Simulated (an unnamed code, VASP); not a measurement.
## One calculation of AgO, two programs

```
Ag O
1.0
     0.00000    2.34780    2.40800
     2.34780    0.00000    2.40800
     2.34780    2.34780    0.00000
Ag O
1 1
Direct
  0.00000 0.00000 0.00000
  0.75000 0.75000 0.75000
```

Change from the starting cell: strain -0.025 along x and y, +0.000 along z, atoms carried along.

Alike in both runs: task single point; functional PBEsol; k mesh 18 × 18 × 18; occupations gaussian, width 0.15 eV; no spin polarisation.

|  | VASP | unnamed code |
| --- | --- | --- |
| version | VASP 6.6.1 | unnamed code |
| potentials or method | VASP PAW PBE potentials, release 64 (Ag, O) | scalar-relativistic, plane waves, PAW |
| plane-wave cutoff (eV) | 520 | 420 |
| valence electrons in the cell | 17 | 25 |

|  | VASP | unnamed code | unnamed code less VASP |
| --- | --- | --- | --- |
| gap on the k mesh at the Fermi level (eV) | none | none | - |
| pressure (GPa) | 19.8 | 20.1 | +0.29 |
| traceless stress, the component that is largest in VASP (GPa) | 0.79 | 0.80 | +0.003 |

VASP's potentials were made for PBE, not for PBEsol. A gap of «none» marks a metal or a gap that the smearing closes. The functional is the same, so the differences come from potentials, cutoffs and numerics. VASP's potentials hold 17 valence electrons a cell and the unnamed code's 25, so a difference there can come from the potentials and not from the codes.

Run times:

|  | VASP | unnamed code |
| --- | --- | --- |
| wall time | not given | 19 s |
| run on | 1 core | 1 thread |
| processor | Intel Xeon Platinum 8488C (Sapphire Rapids) | Arm Neoverse V1 |
| launch command | `mpirun -np 1 vasp_std > vasp.out` | `dft run input.yaml --threads 1 --pin off --max-ram 2560MiB --backend cpu --events-out ev --progress --plain --runs-dir out` |

Each time is that of a single run on a shared host, so it is rough. A time includes anything else that the run computed. The unnamed code was a development build.
